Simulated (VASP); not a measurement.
# InSb in VASP: notebook

Runs on InSb. Level: PBE+D3(BJ). Tasks: single point.

Program: VASP 6.6.1. These are calculated values, not measurements. Logs are shortened: lines on timing, memory, paths and dates and some standing lists are left out, and cuts for length are marked.

### Step 1. The cell of the first run

The cell holds a slab with vacuum, 4 atoms: a = 4.645 Å, b = 4.645 Å, c = 19.049 Å, α = 90.00°, β = 90.00°, γ = 120.00°.

### Step 2. Single point, PBE+D3(BJ)

File INCAR:

```
ALGO = Normal
DIPOL = 0.5 0.5 0.356
EDIFF = 1E-6
ENCUT = 400
GGA = PE
GGA_COMPAT = F
IDIPOL = 3
ISIF = 2
ISMEAR = 0
IVDW = 12
LASPH = T
LCHARG = F
LDIPOL = T
LREAL = F
LWAVE = F
NBANDS = 26
NELM = 120
NELMDL = -8
PREC = Accurate
SIGMA = 0.05
```

File KPOINTS:

```
k-points
0
Gamma
  6 6 1
```

File POSCAR:

```
InSb
1.0
    4.6453220799      0.0000000000      0.0000000000
   -2.3226610400      4.0229669299      0.0000000000
    0.0000000000      0.0000000000     19.0491156800
In Sb
2 2
Direct
    0.3333333333      0.6666666667      0.2847012301
    1.0000000000      0.5000000000      0.4744276671
    0.6666666667      0.3333333334      0.2362314385
    0.6666666667      0.8333333334      0.4270062918
```

Potentials or basis: VASP PAW PBE potentials, release 64 (In_d, Sb).

The run is started by

```sh
cat potpaw_PBE.64/In_d/POTCAR potpaw_PBE.64/Sb/POTCAR > POTCAR
mpirun -np 1 vasp_std > vasp.out
```

OUTCAR:

```text
EDIFF = 1E-6
   ENCUT = 400
   GGA = PE
   ISIF = 2
   ISMEAR = 0
   IVDW = 12
   LASPH = T
   LREAL = F
   NELM = 120
   NELMDL = -8
   PREC = Accurate
 IVDW          = 12

 ion  position               nearest neighbor table
   1  0.333  0.667  0.285-   3 2.84   3 2.84   3 2.84   4 3.02   2 3.85
   2  0.000  0.500  0.474-   4 2.83   4 2.83   4 2.83   1 3.85
   3  0.667  0.333  0.236-   1 2.84   1 2.84   1 2.84
   4  0.667  0.833  0.427-   2 2.83   2 2.83   2 2.83   1 3.02

  LATTYP: Found a hexagonal cell.
 ALAT       =     4.6453220799
 C/A-ratio  =     4.1007093485

  Lattice vectors:

 A1 = (   4.6453220799,   0.0000000000,   0.0000000000)
 A2 = (  -2.3226610400,   4.0229669299,   0.0000000000)
 A3 = (   0.0000000000,   0.0000000000,  19.0491156800)

Analysis of symmetry for initial positions (statically):
=====================================================================
 Subroutine PRICEL returns:
 Original cell was already a primitive cell.

 Routine SETGRP: Setting up the symmetry group for a
 hexagonal supercell.

 Subroutine GETGRP returns: Found  2 space group operations
 (whereof  2 operations were pure point group operations)
 out of a pool of 24 trial point group operations.

The static configuration has the point symmetry C_1h.

Analysis of symmetry for dynamics (positions and initial velocities):
=====================================================================
 Subroutine PRICEL returns:
 Original cell was already a primitive cell.

 Routine SETGRP: Setting up the symmetry group for a
 hexagonal supercell.

 Subroutine GETGRP returns: Found  2 space group operations
 (whereof  2 operations were pure point group operations)
 out of a pool of 24 trial point group operations.

The dynamic configuration has the point symmetry C_1h.

 Subroutine INISYM returns: Found  2 space group operations
 (whereof  2 operations are pure point group operations),
 and found     1 'primitive' translations

----------------------------------------------------------------------------------------

                                     Primitive cell

  volume of cell :     355.9894

  direct lattice vectors                    reciprocal lattice vectors
     4.645322080  0.000000000  0.000000000     0.215270326  0.124286381  0.000000000
    -2.322661040  4.022966930  0.000000000     0.000000000  0.248572762  0.000000000
     0.000000000  0.000000000 19.049115680     0.000000000  0.000000000  0.052495875

  length of vectors
     4.645322080  4.645322080 19.049115680     0.248572762  0.248572762  0.052495875

  position of ions in fractional coordinates (direct lattice)
     0.333333333  0.666666667  0.284701230
     0.000000000  0.500000000  0.474427667
     0.666666667  0.333333333  0.236231438
     0.666666667  0.833333333  0.427006292

  ion indices of the primitive-cell ions
   primitive index   ion index
                 1           1
                 2           2
                 3           3
                 4           4

----------------------------------------------------------------------------------------

 KPOINTS: k-points

Automatic generation of k-mesh.
 Grid dimensions read from file:
 generate k-points for:    6    6    1

 Generating k-lattice:

  Cartesian coordinates                     Fractional coordinates (reciprocal lattice)
     0.035878388  0.020714397  0.000000000     0.166666667  0.000000000  0.000000000
     0.000000000  0.041428794  0.000000000     0.000000000  0.166666667  0.000000000
     0.000000000  0.000000000  0.052495875     0.000000000  0.000000000  1.000000000

  Length of vectors
     0.041428794  0.041428794  0.052495875

  Shift w.r.t. Gamma in fractional coordinates (k-lattice)
     0.000000000  0.000000000  0.000000000

 Subroutine IBZKPT returns following result:
 ===========================================

 Found     13 irreducible k-points:

 Following reciprocal coordinates:
            Coordinates               Weight
  0.000000  0.000000  0.000000      1.000000
  0.166667 -0.000000  0.000000      2.000000
  0.000000  0.166667  0.000000      4.000000
  0.333333  0.000000  0.000000      2.000000
  0.000000  0.333333  0.000000      4.000000
  0.500000  0.000000  0.000000      1.000000
  0.000000  0.500000  0.000000      2.000000
  0.166667  0.166667  0.000000      4.000000
 -0.166667  0.333333  0.000000      2.000000
  0.333333  0.166667  0.000000      4.000000
 -0.166667  0.500000  0.000000      4.000000
  0.500000  0.333333  0.000000      4.000000
  0.333333  0.333333  0.000000      2.000000
   k-points           NKPTS =     13   k-points in BZ     NKDIM =     13   number of bands    NBANDS=     26
   number of dos      NEDOS =    301   number of ions     NIONS =      4
   total plane-waves  NPLWV = 113400
   dimension x,y,z NGX =    30 NGY =   30 NGZ =  126
   dimension x,y,z NGXF=    60 NGYF=   60 NGZF=  252
   ions per type =               2   2
   NGX,Y,Z   is equivalent  to a cutoff of  10.74, 10.74, 11.00 a.u.
   NGXF,Y,Z  is equivalent  to a cutoff of  21.47, 21.47, 21.99 a.u.
 SYSTEM =  unknown system
   PREC   = accura    normal or accurate (medium, high low for compatibility)
   ISTART =      0    job   : 0-new  1-cont  2-samecut
   ICHARG =      2    charge: 1-file 2-atom 10-const
   ISPIN  =      1    spin polarized calculation?
   LNONCOLLINEAR =      F non collinear calculations
   LSORBIT =      F    spin-orbit coupling
   LASPH  =      T    aspherical Exc in radial PAW
   ENCUT  =  400.0 eV  29.40 Ry    5.42 a.u.   7.58  7.58 31.06*2*pi/ulx,y,z
   NELM   =    120;   NELMIN=  2; NELMDL= -8     # of ELM steps
   EDIFF  = 0.1E-05   stopping-criterion for ELM
   LREAL  =      F    real-space projection
   EDIFFG = 0.1E-04   stopping-criterion for IOM
   NSW    =      0    number of steps for IOM
   IBRION =     -1    ionic relax: 0-MD 1-quasi-New 2-CG
   NFREE  =      0    steps in history (QN), initial steepest desc. (CG)
   ISIF   =      2    stress and relaxation
   ISYM   =      2    0-nonsym 1-usesym 2-fastsym
   POTIM  = 0.5000    time-step for ionic-motion
   TEBEG  =    0.0;   TEEND  =   0.0 temperature during run
   PSTRESS=    0.0 pullay stress
   NELECT =      36.0000    total number of electrons
   NUPDOWN=      -1.0000    fix difference up-down
   EMIN   =  10.00;   EMAX   =-10.00  energy-range for DOS
   EFERMI =   0.00;   METHOD = LEGACY
   ISMEAR =     0;   SIGMA  =   0.05  broadening in eV -4-tet -1-fermi 0-gaus
   EFERMI_NEDOS =   21; number of points for ismear=-14 and -15
   IALGO  =     38    algorithm
   IMIX   =      4    mixing-type and parameters
     AMIX     =   0.40;   BMIX     =  1.00
     AMIX_MAG =   1.60;   BMIX_MAG =  1.00
  volume/ion in A,a.u.               =      89.00       600.58
  Fermi-wavevector in a.u.,A,eV,Ry     =   0.762717  1.441326  7.915011  0.581737
  Thomas-Fermi vector in A             =   1.862240
   LORBIT       =      0    0 simple, 1 ext, 2 COOP (PROOUT), +10 PAW based schemes
   GGA     = PE    functional components
   LHFCALC =     F    Hartree Fock is set to
   AEXX    =    0.0000 exact exchange contribution
   IVDW    =    12    specifies the selected vdW correction
   LEPSILON=     F    determine dielectric tensor
   LRPA    =     F    only Hartree local field effects (RPA)
 non-spin polarized calculation
 Gauss-broadening in eV      SIGMA  =   0.05
  energy-cutoff  :      400.00
  volume of cell :      355.99
 maximum number of plane-waves:      6493
   NGX = 15   NGY = 15   NGZ = 63

 number of electron      36.0000002 magnetization

 dipolmoment           0.000000      0.000000     -0.118400 electrons x Angstroem

 Free energy of the ion-electron system (eV)
  ---------------------------------------------------
  ext. energy  EPLUGINS =         0.00000000
  ---------------------------------------------------
  free energy    TOTEN  =       -12.53424931 eV

  energy without entropy =      -12.53097427  energy(sigma->0) =      -12.53261179

 E-fermi :  -0.8025     XC(G=0):  -4.0281

 val. band max:       -0.8035218734   @ k =   0.0000   0.0000   0.0000
 cond. band min:      -0.7635050338   @ k =   0.3333   0.1667   0.0000
 fundamental gap:      0.0400168396
 Fermi energy:        -0.8025164894

 k-point     1 :       0.0000    0.0000    0.0000
  band No.  band energies     occupation
      1     -15.5428      2.00000
      2     -15.5060      2.00000
      3     -15.5009      2.00000
      4     -15.4429      2.00000
      5     -15.4308      2.00000
      6     -15.1046      2.00000
[... 18 lines left out ...]
     25       3.3044      0.00000
     26       3.3190      0.00000

 k-point     2 :       0.1667   -0.0000    0.0000
  band No.  band energies     occupation
      1     -15.5452      2.00000
      2     -15.5080      2.00000
      3     -15.5003      2.00000
      4     -15.4375      2.00000
      5     -15.4325      2.00000
      6     -15.1053      2.00000
[... 18 lines left out ...]
     25       3.4219      0.00000
     26       3.8956      0.00000

 k-point     3 :       0.0000    0.1667    0.0000
  band No.  band energies     occupation
      1     -15.5411      2.00000
      2     -15.5094      2.00000
      3     -15.5016      2.00000
      4     -15.4436      2.00000
      5     -15.4275      2.00000
      6     -15.1018      2.00000
[... 18 lines left out ...]
     25       3.4744      0.00000
     26       3.6537      0.00000

 k-point     4 :       0.3333    0.0000    0.0000
  band No.  band energies     occupation
      1     -15.5557      2.00000
      2     -15.5061      2.00000
      3     -15.4999      2.00000
      4     -15.4357      2.00000
      5     -15.4258      2.00000
      6     -15.1116      2.00000
[... 18 lines left out ...]
     25       4.3605      0.00000
     26       4.5129      0.00000

 k-point     5 :       0.0000    0.3333    0.0000
  band No.  band energies     occupation
      1     -15.5448      2.00000
      2     -15.5132      2.00000
      3     -15.5000      2.00000
      4     -15.4463      2.00000
      5     -15.4185      2.00000
      6     -15.1003      2.00000
[... 18 lines left out ...]
     25       4.2023      0.00000
     26       4.3923      0.00000

 k-point     6 :       0.5000    0.0000    0.0000
  band No.  band energies     occupation
      1     -15.5626      2.00000
      2     -15.5036      2.00000
      3     -15.5000      2.00000
      4     -15.4372      2.00000
      5     -15.4196      2.00000
      6     -15.1166      2.00000
[... 18 lines left out ...]
     25       4.9103      0.00000
     26       5.2836      0.00000

 k-point     7 :       0.0000    0.5000    0.0000
  band No.  band energies     occupation
      1     -15.5501      2.00000
      2     -15.5119      2.00000
      3     -15.4993      2.00000
      4     -15.4479      2.00000
      5     -15.4133      2.00000
      6     -15.1033      2.00000
[... 18 lines left out ...]
     25       4.5640      0.00000
     26       4.9957      0.00000

 k-point     8 :       0.1667    0.1667    0.0000
  band No.  band energies     occupation
      1     -15.5479      2.00000
      2     -15.5105      2.00000
      3     -15.4998      2.00000
      4     -15.4399      2.00000
      5     -15.4252      2.00000
      6     -15.1053      2.00000
[... 18 lines left out ...]
     25       3.6949      0.00000
     26       4.1421      0.00000

 k-point     9 :      -0.1667    0.3333    0.0000
  band No.  band energies     occupation
      1     -15.5402      2.00000
      2     -15.5128      2.00000
      3     -15.5023      2.00000
      4     -15.4464      2.00000
      5     -15.4211      2.00000
      6     -15.0968      2.00000
[... 18 lines left out ...]
     25       3.9021      0.00000
     26       4.1810      0.00000

 k-point    10 :       0.3333    0.1667    0.0000
  band No.  band energies     occupation
      1     -15.5573      2.00000
      2     -15.5063      2.00000
      3     -15.5003      2.00000
      4     -15.4379      2.00000
      5     -15.4211      2.00000
      6     -15.1116      2.00000
[... 18 lines left out ...]
     25       4.5403      0.00000
     26       4.8700      0.00000

 k-point    11 :      -0.1667    0.5000    0.0000
  band No.  band energies     occupation
      1     -15.5475      2.00000
      2     -15.5115      2.00000
      3     -15.5012      2.00000
      4     -15.4463      2.00000
      5     -15.4160      2.00000
      6     -15.1000      2.00000
[... 18 lines left out ...]
     25       4.3624      0.00000
     26       4.8389      0.00000

 k-point    12 :       0.5000    0.3333    0.0000
  band No.  band energies     occupation
      1     -15.5506      2.00000
      2     -15.5112      2.00000
      3     -15.4999      2.00000
      4     -15.4441      2.00000
      5     -15.4170      2.00000
      6     -15.1043      2.00000
[... 18 lines left out ...]
     25       4.5383      0.00000
     26       4.9066      0.00000

 k-point    13 :       0.3333    0.3333    0.0000
  band No.  band energies     occupation
      1     -15.5524      2.00000
      2     -15.5091      2.00000
      3     -15.5010      2.00000
      4     -15.4416      2.00000
      5     -15.4186      2.00000
      6     -15.1052      2.00000
[... 18 lines left out ...]
     25       4.5673      0.00000
     26       4.7687      0.00000

------------------------ aborting loop because EDIFF is reached ----------------------------------------

 vacuum level on the upper side and lower side of the slab       (xc-potential included)        -0.560         0.470

 Edisp (eV)   -0.90502

 E8    (eV) :    -0.4547

  FORCE on cell =-STRESS in cart. coord.  units (eV):
  Direction    XX          YY          ZZ          XY          YZ          ZX
  --------------------------------------------------------------------------------------
  -------------------------------------------------------------------------------------
  Total      -0.54357    -0.10920    -0.05523    -0.37617     0.01676     0.02903
  in kB      -2.44640    -0.49146    -0.24856    -1.69302     0.07543     0.13065
  external pressure =       -1.06 kB  Pullay stress =        0.00 kB

 VOLUME and BASIS-vectors are now :
 -----------------------------------------------------------------------------
  energy-cutoff  :      400.00
  volume of cell :      355.99
      direct lattice vectors                 reciprocal lattice vectors
     4.645322080  0.000000000  0.000000000     0.215270326  0.124286381  0.000000000
    -2.322661040  4.022966930  0.000000000     0.000000000  0.248572762  0.000000000
     0.000000000  0.000000000 19.049115680     0.000000000  0.000000000  0.052495875

 POSITION                                       TOTAL-FORCE (eV/Angst)
 -----------------------------------------------------------------------------------
     -0.00000      2.68198      5.42331        -0.005104     -0.002947      0.006008
     -1.16133      2.01148      9.03743         0.004945      0.002855      0.003898
      2.32266      1.34099      4.50000        -0.003254     -0.001879     -0.001613
      1.16133      3.35247      8.13409         0.003413      0.001970     -0.008293
 -----------------------------------------------------------------------------------
    total drift:                               -0.000058     -0.000033      0.002176

  FREE ENERGIE OF THE ION-ELECTRON SYSTEM (eV)
  ---------------------------------------------------
  free  energy   TOTEN  =       -13.4392682091 eV

  energy  without entropy=      -13.4359931683  energy(sigma->0) =      -13.43763069

 vacuum level on the upper side and lower side of the slab         3.016         4.153
```

Run time: 2.7 min. Hardware: 1 thread of Intel Xeon 8481C, shared host; peak memory 0.37 GiB.

Results:

```
Free energy                : -13.4393 eV
Largest force              : 0.009 eV/Å
Band gap on the k mesh     : 0.04 eV (least direct gap 0.11 eV)
Dispersion energy per atom : -0.226 eV
```

Forces in eV/Å, atoms in the order of the input:
```
In  -0.005 -0.003  0.006
In   0.005  0.003  0.004
Sb  -0.003 -0.002 -0.002
Sb   0.003  0.002 -0.008
```

Levels at points of the mesh, in eV from the valence-band top:
```tsv
k point	band 14	band 15	band 16	band 17	band 18	band 19	band 20	band 21	band 22	band 23
(0.00, 0.00, 0.00)	-2.00	-0.79	-0.77	-0.11	0.00	0.50	0.77	1.83	3.11	3.35
(0.50, 0.00, 0.00)	-4.81	-2.21	-1.96	-1.05	-0.54	0.05	1.68	2.03	2.71	4.52
(0.00, 0.50, 0.00)	-5.16	-2.10	-1.79	-1.20	-0.77	0.54	1.27	1.75	3.27	4.44
```

Caveat: semilocal functionals underestimate gaps, and a narrow one can read as zero; spin-orbit coupling is left out, which moves the levels of the heavy elements.

### Step 3. Single point, PBE+D3(BJ) (layers slid over each other, then relaxed in part)

File INCAR:

```
SYSTEM = InSb
PREC = Accurate
ENCUT = 400
EDIFF = 1E-6
ISMEAR = 0
SIGMA = 0.05
LREAL = .FALSE.
LASPH = .TRUE.
NELM = 120
ALGO = Normal
ISIF = 2
LWAVE = .FALSE.
LCHARG = .TRUE.
LDIPOL = .TRUE.
IDIPOL = 3
DIPOL = 0.5 0.5 0.356
GGA = PE
IVDW = 12
LELF = .TRUE.
LVHAR = .TRUE.
LVACPOTAV = .TRUE.
NBANDS = 26
GGA_COMPAT = .FALSE.
NELMDL = -8
```

File KPOINTS:

```
Automatic mesh
0
G
  6 6 1
  0 0 0
```

POSCAR is that of step 2.

Potentials or basis: VASP PAW PBE potentials, release 64 (In_d, Sb).

The run is started by

```sh
cat potpaw_PBE.64/In_d/POTCAR potpaw_PBE.64/Sb/POTCAR > POTCAR
mpirun -np 1 vasp_std > vasp.out
```

Wall time 3.7 min (1 thread of Intel Xeon (Emerald Rapids), shared host); peak memory 0.37 GiB.

It converged, with:

| Quantity | Value |
| --- | --- |
| Free energy | -13.4393 eV |
| Largest force | 0.009 eV/Å |
| Band gap on the k mesh | 0.04 eV (least direct gap 0.11 eV) |
| Dispersion energy per atom | -0.226 eV |

Forces on the atoms (eV/Å):
```
In  -0.005 -0.003  0.006
In   0.005  0.003  0.004
Sb  -0.003 -0.002 -0.002
Sb   0.003  0.002 -0.008
```

Levels at points of the mesh, in eV from the valence-band top:
| k point | band 14 | band 15 | band 16 | band 17 | band 18 | band 19 | band 20 | band 21 | band 22 | band 23 |
| --- | --- | --- | --- | --- | --- | --- | --- | --- | --- | --- |
| (0.00, 0.00, 0.00) | -2.00 | -0.79 | -0.77 | -0.11 | 0.00 | 0.50 | 0.77 | 1.83 | 3.11 | 3.35 |
| (0.50, 0.00, 0.00) | -4.81 | -2.21 | -1.96 | -1.05 | -0.54 | 0.05 | 1.68 | 2.03 | 2.71 | 4.52 |
| (0.00, 0.50, 0.00) | -5.16 | -2.10 | -1.79 | -1.20 | -0.77 | 0.54 | 1.27 | 1.75 | 3.27 | 4.44 |

Caveat: the cell differs from its parent crystal (layers slid over each other, then relaxed in part); semilocal functionals underestimate gaps, and a narrow one can read as zero; spin-orbit coupling is left out, which moves the levels of the heavy elements.
